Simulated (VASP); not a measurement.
Runs of VASP 6.6.1 on GaN. The structure is that of space group F-43m (No. 216), or close to it. The cells are those of the table. 

| level | spin | cell | k mesh | cutoff (eV) | grid for exact exchange (PRECFOCK) | share of exact exchange | gap on the mesh (eV) | pressure (GPa) |
| --- | --- | --- | --- | --- | --- | --- | --- | --- |
| B3LYP | off | a = 3.249 Å, angles 60.0°, 2 atoms | 5 × 5 × 5 | 1000 | Normal | 0.2 | 2.98 | -5.3 |
| r2SCAN+rVV10 | off | a = 3.166 Å, angles 60.0°, 2 atoms | 10 × 10 × 10 | 1460 | - | - | 2.22 | (b) |
| r2SCAN | non-collinear, zero start, SOC | a = 3.187 Å, angles 60.0°, 2 atoms | 7 × 7 × 7 | 1460 | - | - | - | -0.1 |
| r2SCAN0 | off | a = 3.187 Å, angles 60.0°, 2 atoms | 5 × 5 × 5 | 1080 | Normal | 0.25 | 4.00 | (a) |

Alike in all rows: task single point; potentials or basis VASP PAW PBE potentials, release 64 (Ga_d, N_h); smearing fermi-dirac 0.05 eV.

Question: Estimate the missing entries.

Answer: (a) -4.0; (b) 2.6.

Caveats: some runs use coarse meshes; the PAW data sets were made with another functional, which shifts forces and pressure a little.

A k mesh can miss the band edges, and rows without SOC leave out spin-orbit coupling on Ga.

Timing: 4 timed runs behind this (inputs of 2 atoms) took 13 to 43 min of wall time each, on one MPI rank of various AMD EPYC and Intel Xeon processors. Among them: r2SCAN single point with spin-orbit coupling, 13 min; r2SCAN0 single point, 42 min; B3LYP single point, 43 min. Each time covers all that its run computed. The hosts were shared, so the times are rough.
